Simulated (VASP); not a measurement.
CoSi:

```xyz
8
Lattice="4.4380 0.0000 0.0000 0.0000 4.4380 0.0000 0.0000 0.0000 4.4380" Properties=species:S:1:pos:R:3 pbc="T T T"
Co    3.7975    2.8153    1.5845
Co    2.9174    1.5996    3.8112
Co    1.5194    3.9540    2.8081
Co    0.6492    0.6677    0.5828
Si    0.7585    1.5300    2.9467
Si    1.3978    2.8561    0.6224
Si    3.0303    0.7202    1.3618
Si    3.7459    3.6725    3.6835
```

This cell differs from its parent crystal: atoms moved at random.

| Item | Value |
| --- | --- |
| Program | VASP 6.6.1 |
| Task | relaxation of the atoms |
| Functional | PBEsol |
| Potentials or basis | VASP PAW PBE potentials, release 64 (Co, Si) |
| Cutoff | 540 eV |
| k mesh | 5 × 5 × 5 |
| Occupations | gaussian, width 0.03 eV |
| Spin | collinear spin, antiferromagnetic start |
| Starting moments | [2.0, -2.0, 2.0, -2.0, 0.0, 0.0, 0.0, 0.0] μB |
| Hubbard terms | Co d U = 4 eV |

At the start: pressure -8.7 GPa; volume 10.93 Å³/atom.

Where does the relaxation end?

Over 13 steps the energy falls by 66.4 meV/atom at a fixed cell; space group P1 (No. 1, to 0.1 Å) before, P2_13 (No. 198, to 0.1 Å); moment 0.00 μB per cell.

The path:
```csv
step,energy change (eV),largest force (eV/Å),pressure (GPa)
1,0.0000,2.2984,-8.67
2,-0.4511,0.7146,-10.92
3,-0.4857,0.5521,-11.22
4,-0.5222,0.2102,-11.48
5,-0.5254,0.1550,-11.53
6,-0.5293,0.0804,-11.56
7,-0.5305,0.0482,-11.59
8,-0.5309,0.0229,-11.59
9,-0.5310,0.0154,-11.59
10,-0.5310,0.0049,-11.59
11,-0.5310,0.0046,-11.59
12,-0.5310,0.0046,-11.59
13,-0.5310,0.0013,-11.59
```

Final structure:
```cif
data_structure
_symmetry_space_group_name_H-M 'P 1'
_symmetry_Int_Tables_number 1
_cell_length_a 4.4380
_cell_length_b 4.4380
_cell_length_c 4.4380
_cell_angle_alpha 90.000
_cell_angle_beta 90.000
_cell_angle_gamma 90.000
_cell_volume 87.41
loop_
_atom_site_label
_atom_site_type_symbol
_atom_site_fract_x
_atom_site_fract_y
_atom_site_fract_z
_atom_site_occupancy
Co1 Co 0.85882 0.64019 0.34769 1
Co2 Co 0.64479 0.36338 0.84768 1
Co3 Co 0.35882 0.86339 0.63252 1
Co4 Co 0.14480 0.14017 0.13254 1
Si1 Si 0.16078 0.34534 0.64728 1
Si2 Si 0.34283 0.65823 0.14728 1
Si3 Si 0.66079 0.15824 0.33295 1
Si4 Si 0.84281 0.84534 0.83295 1
```

Caveat: the cell differs from its parent crystal (atoms moved at random); the antiferromagnetic order is the one typed at the start, and another may lie lower; the PAW data sets were made with another functional, which shifts forces and pressure a little; the U is typed as a test and isn't derived for this compound.

Time and hardware: the PBEsol+U relaxation behind this (8 atoms in its input) took 21 min on 2 MPI ranks of AMD EPYC 9R45 (Zen 5). Command: `mpirun -np 2 vasp_std > vasp.out`. The host was shared, so the time is rough.
